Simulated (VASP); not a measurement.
Here is a VASP 6.6.1 calculation.

File INCAR:

```
ALGO = Normal ; EDIFF = 1E-6
EDIFFG = -0.01 ; ENCUT = 600
GGA = PE ; IBRION = 2
ISIF = 3 ; ISMEAR = -1
LASPH = T ; LCHARG = F
LREAL = F ; LWAVE = F
NELM = 60 ; NSW = 60
PREC = Accurate ; SIGMA = 0.05
```

Contents of KPOINTS:

```
k-points
0
Gamma
  7 7 4
```

Contents of POSCAR:

```
TaSi2
1.0
    4.7800000000      0.0000000000      0.0000000000
   -2.3900000000      4.1396014301      0.0000000000
    0.0000000000      0.0000000000      6.5640000000
Ta Si
3 6
Direct
    0.0000000000      0.5000000000      0.1666666667
    0.5000000000      0.5000000000      0.8333333333
    0.5000000000      0.0000000000      0.5000000000
    0.3333000000      0.1666500000      0.1666666667
    0.1666500000      0.8333500000      0.8333333333
    0.8333500000      0.6667000000      0.5000000000
    0.6667000000      0.8333500000      0.1666666667
    0.8333500000      0.1666500000      0.8333333333
    0.1666500000      0.3333000000      0.5000000000
```

Potentials or basis: VASP PAW PBE potentials, release 64 (Ta_pv, Si).

Command:

```bash
$ cat potpaw_PBE.64/Ta_pv/POTCAR potpaw_PBE.64/Si/POTCAR > POTCAR
$ mpirun -np 1 vasp_std > vasp.out
```

Estimate the relaxed cell.

a = 4.801 Å, b = 4.801 Å, c = 6.609 Å, α = 90.00°, β = 90.00°, γ = 120.00°.

Predict the relaxed volume.

14.66 Å³/atom.

Stress tensor (GPa, compression positive):
```
0.08 0.00 0.00
0.00 0.08 0.00
0.00 0.00 0.01
```

Caveat: an odd number of electrons without spin polarisation forces a metal; a magnetic or distorted state may lie lower. PBE usually gives volumes a little too large and moduli too small.

The PBE cell relaxation behind this (9 atoms in its input) took 5.9 min on one MPI rank of AMD EPYC 9R45 (Zen 5). The host was shared, so the time is rough.
